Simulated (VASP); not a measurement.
Input of a VASP 6.6.1 run:

INCAR

```
PREC = Accurate
ENCUT = 650
EDIFF = 1E-6
ISMEAR = -1
SIGMA = 0.05
LREAL = Auto
LASPH = True
NELM = 120
ALGO = Normal
ISIF = 2
LWAVE = False
LCHARG = False
GGA = PS
ISYM = 0
NBANDS = 249
GGA_COMPAT = False
NCORE = 4
```

File KPOINTS:

```
Automatic mesh
0
Gamma
  1 1 1
  0.25 0.25 0.25
```

The input POSCAR:

```
Li64S33
1.0
   11.3139080000      0.0000000000      0.0000000000
    0.0000000000     11.3139080000      0.0000000000
    0.0000000000      0.0000000000     11.3139080000
Li S
64 33
Direct
    0.3765680000      0.1243870000      0.1240540000
    0.3775470000      0.1138840000      0.6245410000
    0.3771720000      0.6285040000      0.1191650000
    0.8758530000      0.1268040000      0.1238030000
    0.8757180000      0.1245810000      0.6238100000
    0.8737550000      0.6273010000      0.1254040000
    0.8744620000      0.6279050000      0.6250510000
    0.1277770000      0.3773520000      0.1302330000
    0.1296000000      0.3739390000      0.6413980000
    0.1257790000      0.8784930000      0.1245990000
    0.1255240000      0.8759600000      0.6196340000
    0.6253530000      0.3773230000      0.1205340000
    0.6311100000      0.3768300000      0.6209760000
    0.6279240000      0.8781170000      0.1225680000
    0.6271900000      0.8770480000      0.6276610000
    0.1265660000      0.1247920000      0.3734110000
    0.1277070000      0.1188600000      0.8727720000
    0.1175500000      0.6344320000      0.3704480000
    0.1031580000      0.6534070000      0.8986910000
    0.6269630000      0.1242260000      0.3731950000
    0.6274810000      0.1253010000      0.8733080000
    0.6301850000      0.6256000000      0.3706280000
    0.6239390000      0.6302440000      0.8728850000
    0.1261220000      0.1253710000      0.1251530000
    0.1258220000      0.1240210000      0.6237280000
    0.1274260000      0.6270810000      0.1294380000
    0.1310260000      0.6326170000      0.6432570000
    0.6277340000      0.1261410000      0.1226130000
    0.6281080000      0.1237920000      0.6227020000
    0.6264550000      0.6261780000      0.1211280000
    0.6049020000      0.6278560000      0.6241560000
    0.3824310000      0.3681260000      0.3608750000
    0.3682310000      0.3794440000      0.8628940000
    0.3747090000      0.8778270000      0.3725760000
    0.3805740000      0.8792910000      0.8745800000
    0.8784490000      0.3771120000      0.3754120000
    0.8692260000      0.3773950000      0.8724380000
    0.8745800000      0.8761730000      0.3742960000
    0.8750570000      0.8785810000      0.8747850000
    0.3774270000      0.3753970000      0.1184770000
    0.4020130000      0.3476860000      0.6030740000
    0.3769170000      0.8796960000      0.1239190000
    0.3776650000      0.8548570000      0.6234350000
    0.8741280000      0.3753390000      0.1257400000
    0.8794810000      0.3760010000      0.6252740000
    0.8757330000      0.8772050000      0.1237670000
    0.8743580000      0.8781890000      0.6237520000
    0.3781030000      0.1236660000      0.3731820000
    0.3775350000      0.1250810000      0.8741520000
    0.3893970000      0.6397150000      0.3651820000
    0.3748930000      0.6332360000      0.8624610000
    0.8768010000      0.1261400000      0.3736920000
    0.8750420000      0.1252860000      0.8749170000
    0.8762770000      0.6268610000      0.3758140000
    0.8699940000      0.6260070000      0.8728160000
    0.1230390000      0.3713620000      0.3751170000
    0.1026080000      0.3472380000      0.8991040000
    0.1250130000      0.8772480000      0.3715300000
    0.1274500000      0.8818810000      0.8731360000
    0.6299260000      0.3723960000      0.3683570000
    0.6219140000      0.3766770000      0.8714570000
    0.6273630000      0.8760200000      0.3741730000
    0.6296220000      0.8805260000      0.8764190000
    0.2747750000      0.5250610000      0.4944020000
    0.3343280000      0.5166240000      0.6875100000
    0.0006750000      0.0021340000      0.0002770000
    0.0008700000      0.0014930000      0.4975130000
    0.9959030000      0.5008350000      0.0051350000
    0.0122130000      0.5022690000      0.5042180000
    0.5026590000      0.0036220000      0.0005510000
    0.5018160000      0.9983740000      0.4974120000
    0.4979380000      0.5018010000      0.9958420000
    0.5022250000      0.4955800000      0.4835660000
    0.2510670000      0.2460070000      0.0021540000
    0.2520900000      0.2511450000      0.4970660000
    0.2507000000      0.7574050000      0.0026830000
    0.2468470000      0.7486120000      0.4896010000
    0.7507050000      0.2520330000      0.9985170000
    0.7534800000      0.2513080000      0.4978850000
    0.7524670000      0.7519150000      0.0000220000
    0.7500590000      0.7499480000      0.4991400000
    0.2509520000      0.0022440000      0.2494460000
    0.2515500000      0.9980430000      0.7467900000
    0.2527840000      0.5030280000      0.2570100000
    0.1895840000      0.5003650000      0.8056600000
    0.7523150000      0.0019910000      0.2487510000
    0.7530160000      0.0030420000      0.7490220000
    0.7527550000      0.5007680000      0.2488130000
    0.7486400000      0.5018430000      0.7464840000
    0.0012780000      0.2513210000      0.2495520000
    0.9978180000      0.2444920000      0.7502650000
    0.9982040000      0.7527240000      0.2474710000
    0.9968780000      0.7582220000      0.7505680000
    0.5034100000      0.2481140000      0.2447790000
    0.5044460000      0.2438870000      0.7477720000
    0.5051230000      0.7547730000      0.2442180000
    0.5096340000      0.7627830000      0.7573720000
```

Potentials or basis: VASP PAW PBE potentials, release 64 (Li_sv, S).

Command:

```bash
$ cat potpaw_PBE.64/Li_sv/POTCAR potpaw_PBE.64/S/POTCAR > POTCAR
$ mpirun -np 4 vasp_std > vasp.out
```

Problem. Predict the largest force.

Solution. 0.150 eV/Å.

Problem. Predict the pressure.

Solution. 0.6 GPa.

Problem. Predict the band gap on the k mesh.

Solution. 3.10 eV.

Forces on the atoms (eV/Å):
```
Li   0.001  0.005  0.005
Li   0.007  0.011  0.003
Li   0.009  0.003  0.005
Li   0.003  0.004  0.006
Li  -0.001  0.006  0.002
Li   0.006 -0.005  0.003
Li   0.003  0.005  0.002
Li   0.005  0.008  0.003
Li   0.011  0.000 -0.004
Li  -0.001  0.004  0.007
Li   0.005  0.000  0.001
Li   0.006  0.002  0.001
Li  -0.004  0.008 -0.003
Li   0.006  0.006  0.000
Li   0.010  0.008 -0.003
Li   0.002  0.006  0.004
Li   0.006  0.006  0.001
Li   0.003 -0.003  0.000
Li  -0.012  0.008  0.012
Li   0.003  0.006  0.007
Li   0.002  0.005  0.007
Li   0.003 -0.003  0.002
Li   0.007 -0.001  0.006
Li  -0.008 -0.005 -0.006
Li  -0.005  0.002 -0.006
Li  -0.003 -0.004 -0.003
Li  -0.005 -0.003 -0.013
Li  -0.001 -0.002 -0.003
Li  -0.002 -0.003 -0.003
Li  -0.002 -0.006 -0.005
Li  -0.003 -0.006 -0.006
Li   0.002  0.007  0.005
Li   0.009  0.000  0.002
Li   0.004  0.001  0.005
Li   0.000  0.007  0.005
Li   0.005  0.004  0.006
Li   0.008  0.008  0.005
Li   0.006 -0.001  0.006
Li   0.002  0.000  0.005
Li  -0.005 -0.001  0.001
Li   0.004 -0.004 -0.014
Li   0.000  0.000 -0.002
Li  -0.003 -0.002 -0.002
Li   0.002  0.004 -0.009
Li  -0.001 -0.003 -0.007
Li  -0.007 -0.001 -0.003
Li  -0.003 -0.002 -0.003
Li   0.000 -0.002 -0.002
Li  -0.001 -0.004 -0.002
Li  -0.004 -0.011 -0.001
Li  -0.006  0.002  0.005
Li  -0.005 -0.005 -0.001
Li  -0.004 -0.001  0.000
Li  -0.005 -0.007 -0.005
Li  -0.001 -0.004  0.000
Li   0.001 -0.003 -0.003
Li  -0.016 -0.004  0.010
Li  -0.004 -0.004 -0.007
Li  -0.004 -0.007 -0.006
Li  -0.006  0.005 -0.003
Li  -0.004  0.000 -0.004
Li  -0.002 -0.005 -0.003
Li   0.004 -0.002  0.009
Li   0.004  0.004 -0.004
S   -0.103  0.011  0.100
S   -0.003 -0.012 -0.003
S   -0.003 -0.002  0.006
S    0.002 -0.002 -0.004
S    0.001  0.001  0.005
S    0.001 -0.004 -0.001
S   -0.002 -0.003  0.004
S   -0.001  0.003 -0.006
S    0.003 -0.006 -0.004
S    0.002  0.002 -0.001
S   -0.005  0.004  0.009
S    0.005  0.001 -0.010
S    0.004  0.002  0.005
S   -0.003 -0.005  0.002
S   -0.002 -0.003  0.000
S   -0.005  0.000 -0.001
S   -0.004  0.001  0.005
S   -0.004 -0.009  0.002
S    0.002 -0.003  0.003
S   -0.002  0.001 -0.002
S    0.111  0.011 -0.101
S   -0.003 -0.001  0.002
S   -0.001 -0.004  0.003
S   -0.002 -0.002  0.005
S   -0.001  0.004  0.005
S   -0.005 -0.006  0.002
S   -0.001  0.006 -0.002
S    0.001  0.000 -0.002
S    0.007  0.001 -0.003
S   -0.002 -0.001 -0.004
S   -0.001 -0.002 -0.001
S    0.002 -0.001 -0.011
S   -0.007 -0.012 -0.003
```

Caveat: the PAW data sets were made with another functional, which shifts forces and pressure a little.

The PBEsol single point behind this (97 atoms in its input) took 31 min of wall time on 4 MPI ranks of Intel Xeon Platinum 8259CL (Skylake/Cascade Lake). The host was shared with other jobs, which can slow a run.
